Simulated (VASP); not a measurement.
# YTl: electric field gradients with LDA

YTl:

```
Y Tl
1.0
     3.75100    0.00000    0.00000
     0.00000    3.75100    0.00000
     0.00000    0.00000    3.71349
Y Tl
1 1
Direct
  0.50000 0.50000 0.50000
  0.00000 0.00000 0.00000
```

This cell differs from its parent crystal: zz strain of -1 %.

* Program: VASP 6.6.1
* Task: electric field gradients
* Functional: LDA
* Potentials or basis: VASP PAW LDA potentials, release 64 (Y_sv, Tl_d)
* Cutoff: 400 eV
* k mesh: 11 × 11 × 11
* Occupations: fermi-dirac, width 0.08 eV
* Spin: no spin polarisation
* Dipole correction: no
* Further INCAR settings: ALGO = Normal; EDIFF = 1e-08; NBANDS = 19

The pressure is -2.4 GPa and the band gap on the k mesh is zero (bands 12 and 13 overlap by 2.20 eV). The largest electric field gradient by atom is Y -0.6; Tl +8.8 V/Å².

Stress tensor (GPa, compression positive):
```
-2.43  0.00  0.00
 0.00 -2.43  0.00
 0.00  0.00 -2.28
```

Levels at points of the mesh, in eV from the Fermi level:
| k point | band 9 | band 10 | band 11 | band 12 | band 13 | band 14 | band 15 | band 16 |
| --- | --- | --- | --- | --- | --- | --- | --- | --- |
| (0.00, 0.00, 0.00) | -11.50 | -9.11 | -0.15 | -0.14 | 3.04 | 3.04 | 3.23 | 3.48 |

Electric field gradients, principal values (V/Å²):
```csv
atom,least,middle,greatest (by size)
1 Y,0.310,0.310,-0.619
2 Tl,-4.417,-4.417,8.833
```

Run time: 35 s on 1 thread of Intel(R) Xeon(R) Processor (Emerald Rapids), with other jobs on the host, peak memory 0.21 GiB.

Caveat: the cell differs from its parent crystal (zz strain of -1 %); without QUAD_EFG the Cq values of the log hold for a quadrupole moment of 1 mb, not for the nuclei; spin-orbit coupling is left out, which moves the levels of the heavy elements.
